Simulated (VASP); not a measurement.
# BeGa15HN16 (a cell with a defect) in VASP: a series of runs, part 2 of 2

VASP 6.6.1. The steps go on from the part before.

### 3 Single point, PBE, collinear spin

The input, INCAR:

```
SYSTEM = BeGa15HN16
PREC = Accurate
ENCUT = 520
EDIFF = 1E-6
ISMEAR = 0
SIGMA = 0.01
LREAL = Auto
LASPH = .True.
NELM = 200
ALGO = Normal
ISIF = 2
LWAVE = .False.
LCHARG = .False.
ISPIN = 2
MAGMOM = 0.01 0 0.01 0.01 0.01 0.01 0.01 0.01 0.01 0.01 0 0.01 0.01 0 0.01 0.01 0.04 0.04 0.03 0.03 0.04 0.03 0.03 0.03 0.04 0.03 0.03 0.03 0.04 0.04 0.03 0 0
LORBIT = 11
NUPDOWN = 1.0
GGA = PE
NELECT = 279.0
NBANDS = 165
GGA_COMPAT = .False.
```

The input, KPOINTS:

```
Automatic mesh
0
Gamma
  1 1 1
  0.25 0.25 0.25
```

The input, POSCAR:

```
BeGa15HN16
1.0
    6.4372426888      0.0000000007      0.0000000000
   -3.2186213488      5.5748157007      0.0000000000
    0.0000000000      0.0000000000     10.4870679900
Ga N Be H
15 16 1 1
Direct
    0.3398116631      0.1690939880      0.2405989964
    0.1621943502      0.3462029182      0.5054694906
    0.3473851833      0.1725571610      0.7438334263
    0.1691126973      0.3354409482      0.9986803310
    0.3357625178      0.6687131797      0.2495236320
    0.1565209883      0.8140785096      0.5047315053
    0.3408513497      0.6705371356      0.7528154520
    0.1679912483      0.8357352923      0.9979509592
    0.8343698278      0.1727421036      0.2556533094
    0.8366009990      0.1708652740      0.7479948914
    0.6703343884      0.3364368894      0.9976005306
    0.8318945844      0.6615534131      0.2550742298
    0.6687809736      0.8368302136      0.5019368735
    0.8350672825      0.6645480601      0.7474724759
    0.6727977767      0.8378303239      1.0021938972
    0.2606480596      0.1286485868      0.4269478831
    0.1670735416      0.3359423671      0.1885955060
    0.3388770987      0.1696624591      0.9347793448
    0.1739354384      0.3382489618      0.6909654112
    0.3372351333      0.6707428057      0.4394334042
    0.1647579396      0.8318037924      0.1874608269
    0.3393239960      0.6703589007      0.9404132620
    0.1714825378      0.8349722453      0.6896437507
    0.8215544161      0.1816076492      0.4460989797
    0.6698046769      0.3355243466      0.1862039931
    0.8367347476      0.1692516861      0.9372938513
    0.6769894565      0.3391248306      0.6742304658
    0.8139144885      0.6392205948      0.4443186352
    0.6718399352      0.8380831863      0.1929268145
    0.8357569630      0.6680283698      0.9363014036
    0.6719467742      0.8369955911      0.6900082114
    0.7314648262      0.3672978767      0.5132796962
    0.0858070544      0.0433521542      0.3922269043
```

Potentials or basis: VASP PAW PBE potentials, release 64 (Ga_d, N, Be, H).

On the command line:

```console
> cat potpaw_PBE.64/Ga_d/POTCAR potpaw_PBE.64/N/POTCAR potpaw_PBE.64/Be/POTCAR potpaw_PBE.64/H/POTCAR > POTCAR
> mpirun -np 1 vasp_std > vasp.out
```

It took 21 min on 1 thread of Intel Xeon Platinum 8488C (Sapphire Rapids), shared host; peak memory 0.87 GiB.

It converged, with:

```yaml
Free_energy: -193.6424 eV
Largest_force: 0.225 eV/Å
Net_moment: 1.00 μB per cell
Site_moments: Ga +0.01, +0.02 (each value once); N +0.02, +0.03, +0.04 (each value once); Be +0.01; H +0.00 μB
Valence_electrons_inside_the_program's_atomic_spheres: Ga 11.84, 11.85, 11.80, 11.82, 11.86, 11.81, 11.78, 11.83 (each value once); N 3.81, 3.72, 3.71, 3.73, 3.74 (each value once); Be 1.13; H 0.72
```

Forces in eV/Å, atoms in the order of the input:
```
Ga  -0.062  0.040 -0.007
Ga   0.002  0.012 -0.020
Ga  -0.071  0.034 -0.002
Ga   0.088 -0.014  0.002
Ga  -0.038  0.051 -0.001
Ga   0.056 -0.096  0.000
Ga  -0.050  0.048 -0.004
Ga   0.096 -0.021  0.008
Ga  -0.068  0.009  0.050
Ga  -0.060  0.029 -0.030
Ga   0.046 -0.051  0.028
Ga  -0.074  0.060 -0.013
Ga   0.027  0.038 -0.005
Ga  -0.077  0.069 -0.009
Ga   0.035 -0.041  0.011
N   -0.006  0.202  0.002
N    0.055 -0.055 -0.067
N   -0.064  0.017  0.037
N    0.035 -0.037 -0.032
N   -0.052 -0.109 -0.087
N    0.061 -0.014  0.019
N   -0.072  0.013 -0.016
N    0.090  0.004  0.108
N   -0.093  0.001 -0.114
N    0.061 -0.013  0.044
N   -0.046  0.030 -0.059
N    0.032 -0.069  0.089
N    0.208  0.014  0.084
N    0.068 -0.063 -0.051
N   -0.045  0.040  0.034
N    0.019 -0.044 -0.012
Be  -0.010 -0.062  0.045
H   -0.091 -0.021 -0.034
```

Caveat: the k points lie up to 0.56 Å⁻¹ apart; the cell carries a net charge on a neutralising background, which shifts energy and pressure; the total moment is fixed, so each spin has its own Fermi level and the state may be an excited one.

### 4 Single point, PBE, collinear spin

The input, INCAR:

```
SYSTEM = BeGa15HN16
PREC = Accurate ; ENCUT = 520
EDIFF = 1E-6 ; ISMEAR = 0
SIGMA = 0.01 ; LREAL = Auto
LASPH = .TRUE. ; NELM = 200
ALGO = Normal ; ISIF = 2
LWAVE = .FALSE. ; LCHARG = .FALSE.
ISPIN = 2 ; MAGMOM = 0 0 0 0 0 0 0 0 0 0 0 0 0 0 0 0.01 0.07 0.04 0.04 0.04 0.06 0.05 0.04 0.06 0.05 0.05 0.06 0.07 0.05 0.06 0.07 0 0
LORBIT = 11 ; NUPDOWN = 1.0
GGA = PE ; NELECT = 277.0
NBANDS = 165 ; GGA_COMPAT = .FALSE.
```

KPOINTS is that of step 3.

The input, POSCAR:

```
BeGa15HN16
1.0
    6.4372426888      0.0000000007      0.0000000000
   -3.2186213488      5.5748157007      0.0000000000
    0.0000000000      0.0000000000     10.4870679900
Ga N Be H
15 16 1 1
Direct
    0.3436022990      0.1701055462      0.2409837397
    0.1646788009      0.3475925479      0.5046210973
    0.3500210492      0.1745202902      0.7437008495
    0.1710554960      0.3380166280      0.9971473518
    0.3382798333      0.6688220965      0.2480742725
    0.1602300983      0.8176673889      0.5045820587
    0.3437798347      0.6719218037      0.7516338148
    0.1704016060      0.8385649638      0.9972016900
    0.8370987721      0.1726437172      0.2537306126
    0.8409076576      0.1721877194      0.7472337887
    0.6725485934      0.3391664841      0.9972109019
    0.8346112066      0.6630041102      0.2536023038
    0.6685540691      0.8376232324      0.5003753048
    0.8390070786      0.6674949266      0.7471512995
    0.6738027488      0.8404757133      1.0005756732
    0.2607316138      0.1297370943      0.4263065018
    0.1700851704      0.3356267370      0.1880932587
    0.3401632013      0.1729499998      0.9361887561
    0.1770326135      0.3396019524      0.6907370348
    0.3368927411      0.6718458281      0.4382585609
    0.1682189853      0.8325904912      0.1879150463
    0.3405004950      0.6736406487      0.9404750455
    0.1755091152      0.8368164286      0.6903314418
    0.8225637361      0.1817995360      0.4454589634
    0.6735453044      0.3366441646      0.1869918609
    0.8382853258      0.1726914990      0.9376547572
    0.6806234609      0.3412378825      0.6766476862
    0.8166532804      0.6440436386      0.4446562280
    0.6747716784      0.8382825222      0.1920890405
    0.8376869278      0.6723079203      0.9376548795
    0.6753228116      0.8385027284      0.6899389762
    0.7323659154      0.3673815085      0.5115844004
    0.0848797303      0.0443623992      0.3919761087
```

Potentials or basis: VASP PAW PBE potentials, release 64 (Ga_d, N, Be, H).

On the command line:

```console
> cat potpaw_PBE.64/Ga_d/POTCAR potpaw_PBE.64/N/POTCAR potpaw_PBE.64/Be/POTCAR potpaw_PBE.64/H/POTCAR > POTCAR
> mpirun -np 1 vasp_std > vasp.out
```

OUTCAR:

```text
SYSTEM = BeGa15HN16
   PREC = Accurate
   ENCUT = 520
   EDIFF = 1E-6
   ISMEAR = 0
   LREAL = Auto
   LASPH = .TRUE.
   NELM = 200
   ISIF = 2
   ISPIN = 2
   LORBIT = 11
   NUPDOWN = 1.0
   GGA = PE
   NELECT = 277.0

 ion  position               nearest neighbor table
   1  0.344  0.170  0.241-  25 1.92  21 1.96  17 1.97  16 2.00
   2  0.165  0.348  0.505-  20 1.94  19 1.96  16 1.97  24 2.01
   3  0.350  0.175  0.744-  23 1.96  19 1.96  27 1.97  18 2.02
   4  0.171  0.338  0.997-  26 1.96  22 1.96  18 1.97  17 2.00
   5  0.338  0.669  0.248-  17 1.96  21 1.97  29 1.97  20 1.99
   6  0.160  0.818  0.505-  20 1.93  23 1.95  16 1.96  28 2.02
[... 23 lines left out ...]
  30  0.838  0.672  0.938-   8 1.96  11 1.96  15 1.97  14 2.00
  31  0.675  0.839  0.690-  10 1.95   7 1.96  14 1.96  13 1.99
  32  0.732  0.367  0.512-  24 1.71  28 1.73  27 1.75
  33  0.085  0.044  0.392-  16 1.04
[... 2117 lines left out ...]
     -1.60032      4.55834      5.29159        -0.017826     -0.075892     -0.026239
[... 25 lines left out ...]
      3.53196      2.04808      5.36502        -0.126041      0.028425      0.147472
      0.40361      0.24731      4.11068         0.024251      0.003271      0.015749
 -----------------------------------------------------------------------------------
    total drift:                               -0.002516     -0.013471     -0.007651

  FREE ENERGIE OF THE ION-ELECTRON SYSTEM (eV)
  ---------------------------------------------------
  free  energy   TOTEN  =      -206.5463869007 eV

  energy  without entropy=     -206.5463869007  energy(sigma->0) =     -206.54638690

 total charge

# of ion       s       p       d       tot
------------------------------------------
    1        0.793   0.853  10.161  11.807
    2        0.791   0.855  10.159  11.806
    3        0.784   0.824  10.146  11.753
    4        0.788   0.841  10.152  11.780
    5        0.788   0.842  10.153  11.783
    6        0.792   0.864  10.163  11.820
[... 25 lines left out ...]
   32        0.418   0.654   0.000   1.072
   33        0.625   0.090   0.000   0.714
--------------------------------------------------
tot         32.668  52.853 152.286 237.807

 magnetization (x)

# of ion       s       p       d       tot
------------------------------------------
    1       -0.002  -0.001   0.004   0.002
    2       -0.002   0.002   0.005   0.005
    3       -0.002   0.002   0.005   0.005
    4       -0.002   0.002   0.006   0.005
    5       -0.002   0.001   0.005   0.004
    6       -0.002   0.002   0.005   0.005
[... 25 lines left out ...]
   32       -0.001   0.004   0.000   0.003
   33       -0.000   0.000   0.000  -0.000
--------------------------------------------------
tot         -0.019   0.737   0.081   0.800
```

stdout:

```text
POSCAR found type information on POSCAR GaN BeH
 POSCAR found :  4 types and      33 ions
 scaLAPACK will be used
 LDA part: xc-table for (Slater+PW92), standard interpolation
 POSCAR, INCAR and KPOINTS ok, starting setup
 FFT: planning ... GRIDC
 FFT: planning ... GRID_SOFT
 FFT: planning ... GRID
 WAVECAR not read
 entering main loop
 the old and the new charge density differ
 old charge density:   278.00000 new  277.00001
    0.289E+01
```

Run time: 21 min. Hardware: 1 thread of Intel Xeon Platinum 8488C (Sapphire Rapids), shared host; peak memory 0.88 GiB.

What came out:

| Quantity | Value |
| --- | --- |
| Free energy | -206.5464 eV |
| Largest force | 0.292 eV/Å |
| Net moment | 1.00 μB per cell |
| Site moments | Ga +0.00, +0.01 (each value once); N +0.03, +0.05, +0.04, +0.06 (each value once); Be +0.00; H -0.00 μB |
| Valence electrons inside the program's atomic spheres | Ga 11.81, 11.75, 11.78, 11.82, 11.80, 11.76, 11.77, 11.74 (each value once); N 3.79, 3.69, 3.71, 3.70 (each value once); Be 1.07; H 0.71 |

Forces on the atoms (eV/Å):
```
Ga  -0.096  0.024 -0.025
Ga   0.014  0.013 -0.037
Ga  -0.010  0.029 -0.041
Ga   0.024  0.012  0.053
Ga  -0.061  0.023 -0.044
Ga  -0.018 -0.076 -0.026
Ga  -0.059  0.046  0.008
Ga   0.022 -0.022  0.022
Ga  -0.048  0.032 -0.001
Ga  -0.171  0.065 -0.033
Ga   0.023  0.027 -0.027
Ga  -0.018  0.069 -0.006
Ga   0.004  0.011  0.005
Ga  -0.045  0.018 -0.005
Ga   0.044 -0.015  0.017
N   -0.064  0.180 -0.044
N    0.012  0.003 -0.028
N    0.024 -0.025  0.011
N    0.013  0.017 -0.023
N    0.043 -0.133  0.028
N    0.011  0.015 -0.019
N    0.029 -0.043 -0.017
N    0.031  0.017  0.062
N    0.008 -0.013 -0.099
N   -0.013 -0.028  0.037
N    0.050 -0.048 -0.004
N    0.071 -0.074  0.006
N    0.275 -0.090  0.037
N   -0.017 -0.027  0.007
N    0.022 -0.032  0.009
N    0.004 -0.005  0.014
Be  -0.126  0.028  0.147
H    0.024  0.003  0.016
```

Caveat: the k points lie up to 0.56 Å⁻¹ apart; the cell carries a net charge on a neutralising background, which shifts energy and pressure; the total moment is fixed, so each spin has its own Fermi level and the state may be an excited one.
